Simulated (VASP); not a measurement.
# C (P6_3/mmc) in VASP: further runs, part 2 of 2

VASP 6.6.1.

**3. Relaxation of shape and atoms at fixed volume, PBE (16.38 Å³/atom)**

This run uses another cell than the first one.

Contents of INCAR:

```
PREC = Accurate
ENCUT = 600
EDIFF = 1E-7
ISMEAR = 0
SIGMA = 0.1
LREAL = F
LASPH = T
NELM = 120
ALGO = Normal
ISIF = 4
LWAVE = F
LCHARG = F
GGA = PE
IBRION = 2
NSW = 50
EDIFFG = -0.01
GGA_COMPAT = F
NELMIN = 4
```

Contents of KPOINTS:

```
Automatic mesh
0
Gamma
  24 24 4
```

Contents of POSCAR:

```
C
1.0
    2.4910740771      0.0000000000      0.0000000000
   -1.2455370385      2.1573334335      0.0000000000
    0.0000000000      0.0000000000     12.1915492170
C
4
Direct
    0.0000000000      0.0000000000      0.2500000000
    0.0000000000      0.0000000000      0.7500000000
    0.3333333333      0.6666666667      0.2500000000
    0.6666666667      0.3333333333      0.7500000000
```

Potentials or basis: VASP PAW PBE potentials, release 64 (C).

Run with:

```sh
> cat potpaw_PBE.64/C/POTCAR > POTCAR
> mpirun -np 1 vasp_std > vasp.out
```

Run time: 4.9 min. Hardware: 1 thread of Oxide Virtual Turin-like, shared host; peak memory 0.25 GiB.

It converged, with:

* Free energy: -36.9128 eV
* Energy gained by relaxing: 6.1 meV/atom
* Ionic steps: 3
* Pressure after relaxing: -0.2 GPa
* Band gap on the k mesh: zero (filled and empty bands touch)

The path:
| step | energy change (eV) | largest force (eV/Å) | pressure (GPa) | volume (Å³) |
| --- | --- | --- | --- | --- |
| 1 | 0.0000 | 0.0000 | -4.32 | 65.52 |
| 2 | -0.0242 | 0.0000 | 0.08 | 65.52 |
| 3 | -0.0243 | 0.0000 | -0.19 | 65.52 |

Final structure:
```yaml
crystal:
  lattice:
    - [2.46750, 0.00000, 0.00000]
    - [-1.23375, 2.13692, 0.00000]
    - [0.00000, 0.00000, 12.42558]
  atoms:
    - { symbol: C, position: [0.00000, 0.00000, 0.25000] }
    - { symbol: C, position: [0.00000, 0.00000, 0.75000] }
    - { symbol: C, position: [0.33333, 0.66667, 0.25000] }
    - { symbol: C, position: [0.66667, 0.33333, 0.75000] }
```

Levels at points of the mesh, in eV from the Fermi level:
| k point | band 6 | band 7 | band 8 | band 9 | band 10 | band 11 |
| --- | --- | --- | --- | --- | --- | --- |
| (0.00, 0.00, 0.00) | -3.05 | -3.05 | -3.05 | 2.70 | 3.95 | 5.15 |
| (0.50, 0.00, 0.00) | -6.42 | -2.36 | -2.35 | 1.67 | 1.68 | 7.35 |
| (0.00, 0.00, 0.50) | -3.05 | -3.05 | -3.05 | 3.13 | 3.13 | 6.60 |
| (0.50, 0.00, 0.50) | -6.42 | -2.36 | -2.36 | 1.68 | 1.68 | 7.35 |

Caveat: the relaxation moved the vacuum too, so the length across it says nothing of the material; this functional lacks dispersion, which binds layers or chains, so the pressure and a relaxed spacing across them are unreliable.

**4. Relaxation of shape and atoms at fixed volume, PBE (16.86 Å³/atom)**

This run uses another cell than the first one.

Contents of INCAR:

```
PREC = Accurate ; ENCUT = 600
EDIFF = 1E-7 ; ISMEAR = 0
SIGMA = 0.1 ; LREAL = F
LASPH = T ; NELM = 120
ALGO = Normal ; ISIF = 4
LWAVE = F ; LCHARG = F
GGA = PE ; IBRION = 2
NSW = 50 ; EDIFFG = -0.01
GGA_COMPAT = F ; NELMIN = 4
```

Contents of KPOINTS:

```
regular mesh
0
Gamma
  24 24 4
```

Contents of POSCAR:

```
C
1.0
    2.4906559454      0.0000000000      0.0000000000
   -1.2453279727      2.1569713209      0.0000000000
    0.0000000000      0.0000000000     12.5508559012
C
4
Direct
    0.0000000000      0.0000000000      0.2500000000
    0.0000000000      0.0000000000      0.7500000000
    0.3333333333      0.6666666667      0.2500000000
    0.6666666667      0.3333333333      0.7500000000
```

Run with:

```sh
> cat potpaw_PBE.64/C/POTCAR > POTCAR
> mpirun -np 1 vasp_std > vasp.out
```

Wall time 4.3 min (1 thread of Oxide Virtual Turin-like, shared host); peak memory 0.25 GiB.

It converged, with:

```yaml
Free_energy: -36.9127 eV
Energy_gained_by_relaxing: 5.9 meV/atom
Ionic_steps: 3
Pressure_after_relaxing: -0.2 GPa
Band_gap_on_the_k_mesh: zero (filled and empty bands touch)
```

The path:
```csv
step,energy change (eV),largest force (eV/Å),pressure (GPa),volume (Å³)
1,0.0000,0.0000,-4.13,67.43
2,-0.0234,0.0000,0.08,67.43
3,-0.0235,0.0000,-0.18,67.43
```

Final structure:
```
C
1.0
     2.46749    0.00000    0.00000
    -1.23375    2.13691    0.00000
     0.00000    0.00000   12.78763
C
4
Direct
  0.00000 0.00000 0.25000
  0.00000 0.00000 0.75000
  0.33333 0.66667 0.25000
  0.66667 0.33333 0.75000
```

Levels at points of the mesh, in eV from the Fermi level:
| k point | band 6 | band 7 | band 8 | band 9 | band 10 | band 11 |
| --- | --- | --- | --- | --- | --- | --- |
| (0.00, 0.00, 0.00) | -3.05 | -3.05 | -3.05 | 2.71 | 3.89 | 4.94 |
| (0.50, 0.00, 0.00) | -6.42 | -2.36 | -2.35 | 1.67 | 1.68 | 7.35 |
| (0.00, 0.00, 0.50) | -3.05 | -3.05 | -3.05 | 3.11 | 3.11 | 6.31 |
| (0.50, 0.00, 0.50) | -6.42 | -2.36 | -2.36 | 1.68 | 1.68 | 7.35 |

Caveat: the relaxation moved the vacuum too, so the length across it says nothing of the material; this functional lacks dispersion, which binds layers or chains, so the pressure and a relaxed spacing across them are unreliable.

**5. Relaxation of shape and atoms at fixed volume, PBE (17.49 Å³/atom)**

This run uses another cell than the first one.

Contents of INCAR:

```
SYSTEM = C
PREC     = Accurate       ! precision mode
ENCUT    = 600            ! plane-wave cutoff, eV
EDIFF    = 1E-7           ! SCF threshold, eV
ISMEAR   = 0              ! smearing method
SIGMA    = 0.1            ! smearing width, eV
LREAL    = .False.        ! projectors in reciprocal space
LASPH    = .True.         ! aspherical terms in the spheres
NELM     = 120            ! most SCF steps
ALGO     = Normal         ! electronic algorithm
ISIF     = 4              ! what is computed and relaxed
LWAVE    = .False.        ! write WAVECAR
LCHARG   = .False.        ! write CHGCAR
GGA      = PE             ! functional
IBRION   = 2              ! ionic algorithm
NSW      = 50             ! ionic steps
EDIFFG   = -0.01          ! ionic threshold
GGA_COMPAT= .False.      
NELMIN   = 4
```

Contents of KPOINTS:

```
regular mesh
0
Gamma
  24 24 4
  0 0 0
```

Contents of POSCAR:

```
C
1.0
    2.4975584883      0.0000000000      0.0000000000
   -1.2487792442      2.1629490983      0.0000000000
    0.0000000000      0.0000000000     12.9525806926
C
4
Direct
    0.0000000000      0.0000000000      0.2500000000
    0.0000000000      0.0000000000      0.7500000000
    0.3333333333      0.6666666667      0.2500000000
    0.6666666667      0.3333333333      0.7500000000
```

Run with:

```sh
> cat potpaw_PBE.64/C/POTCAR > POTCAR
> mpirun -np 1 vasp_std > vasp.out
```

Wall time 7.2 min (1 thread of Oxide Virtual Turin-like, shared host); peak memory 0.26 GiB.

Results (log left out):

```
Free energy               : -36.9130 eV
Energy gained by relaxing : 9.8 meV/atom
Ionic steps               : 3
Pressure after relaxing   : -0.2 GPa
Band gap on the k mesh    : zero (filled and empty bands touch)
```

Step by step:
```csv
step,energy change (eV),largest force (eV/Å),pressure (GPa),volume (Å³)
1,0.0000,0.0000,-5.07,69.97
2,-0.0392,0.0000,0.12,69.97
3,-0.0394,0.0000,-0.17,69.97
```

Final structure:
```xyz
4
Lattice="2.4675 0.0000 0.0000 -1.2337 2.1369 0.0000 0.0000 0.0000 13.2705" Properties=species:S:1:pos:R:3 pbc="T T T"
C     0.0000    0.0000    3.3176
C     0.0000    0.0000    9.9529
C     0.0000    1.4246    3.3176
C     1.2337    0.7123    9.9529
```

Levels at points of the mesh, in eV from the Fermi level:
```
           k point  band 5  band 6  band 7  band 8  band 9  band 10  band 11  band 12
(0.00, 0.00, 0.00)   -3.05   -3.05   -3.05   -3.05    2.74     3.83     4.71     7.27
(0.50, 0.00, 0.00)   -6.42   -6.42   -2.36   -2.36    1.67     1.68     7.35     7.35
(0.00, 0.00, 0.50)   -3.05   -3.05   -3.05   -3.05    3.10     3.10     5.98     5.98
(0.50, 0.00, 0.50)   -6.42   -6.42   -2.36   -2.36    1.68     1.68     7.35     7.35
```

Caveat: the relaxation moved the vacuum too, so the length across it says nothing of the material; this functional lacks dispersion, which binds layers or chains, so the pressure and a relaxed spacing across them are unreliable.

**6. Overview**

```tsv
task	cell	gap on the mesh (eV)	pressure (GPa)	relaxed volume (Å³/atom)
relaxation of cell and atoms	relaxed from a = 2.467, b = 2.467, c = 12.078 Å, angles 90.0, 90.0, 120.0°, 4 atoms	none	-0.1	11.05
relaxation of shape and atoms at fixed volume	relaxed from a = 2.491, b = 2.491, c = 12.192 Å, angles 90.0, 90.0, 120.0°, 4 atoms	none	-0.2	16.38
relaxation of shape and atoms at fixed volume	relaxed from a = 2.491, b = 2.491, c = 12.551 Å, angles 90.0, 90.0, 120.0°, 4 atoms	none	-0.2	16.86
relaxation of shape and atoms at fixed volume	relaxed from a = 2.498, b = 2.498, c = 12.953 Å, angles 90.0, 90.0, 120.0°, 4 atoms	none	-0.2	17.49
```

Alike in all rows: level PBE; potentials or basis VASP PAW PBE potentials, release 64 (C); no spin polarisation; k mesh 24 × 24 × 4; cutoff (eV) 600; smearing gaussian 0.1 eV.

Caveats: the relaxation moved the vacuum too, so the length across it says nothing of the material; this functional lacks dispersion, which binds layers or chains, so the pressure and a relaxed spacing across them are unreliable; the volume moved by over 15 % at a fixed basis, so the end points are rough (at least some runs).

Total energies depend on the potentials used, so only differences within one code and one set of settings carry meaning.
